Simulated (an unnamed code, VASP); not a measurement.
Two plane-wave programs on AlRu

```
CELL_PARAMETERS angstrom
-2.97641 0.00000 -2.97641
0.00000 -2.97641 -2.97641
-2.97641 -2.97641 0.00000
ATOMIC_POSITIONS crystal
Al 0.00000 0.00000 0.00000
Al 0.50000 0.50000 0.50000
Ru 0.24370 0.25630 0.24370
Ru 0.75630 0.74370 0.75630
```

Change from the starting cell: mode 4 (187.9 1/cm) frozen in, largest displacement +0.037 Å.

Alike in both runs: task single point; functional PBEsol; k mesh 18 × 18 × 18; occupations gaussian, width 0.15 eV; no spin polarisation.

|  | VASP | unnamed code |
| --- | --- | --- |
| version | VASP 6.6.1 | unnamed code |
| potentials or method | VASP PAW PBE potentials, release 64 (Al, Ru_pv) | scalar-relativistic, plane waves, PAW |
| plane-wave cutoff (eV) | 520 | 420 |
| valence electrons in the cell | 34 | 38 |

```csv
,VASP,unnamed code,unnamed code less VASP
gap on the k mesh at the Fermi level (eV),none,none,-
pressure (GPa),0.3,0.2,-0.10
"traceless stress, the component that is largest in VASP (GPa)",0.10,0.10,+0.001
rms of the force components (eV/Å),0.203,0.201,-0.0013
```

VASP's potentials were made for PBE, not for PBEsol. Atom by atom the forces differ by 0.001 eV/Å (rms over components). A gap of «none» marks a metal or a gap that the smearing closes. VASP's potentials hold 34 valence electrons a cell and the unnamed code's 38, so a difference there can come from the potentials and not from the codes.

Cost of the runs:

- unnamed code: 11 s of wall time on 2 threads of an Intel Xeon Platinum 8259CL (Skylake/Cascade Lake), started by `dft run input.yaml --threads 2 --pin off --max-ram 5120MiB --backend cpu --events-out ev --progress --plain --runs-dir out`.

Each time is that of a single run on a host shared with other jobs, which can slow it. A time includes anything else that the run computed. The unnamed code was a development build. These times show the scale of the cost.
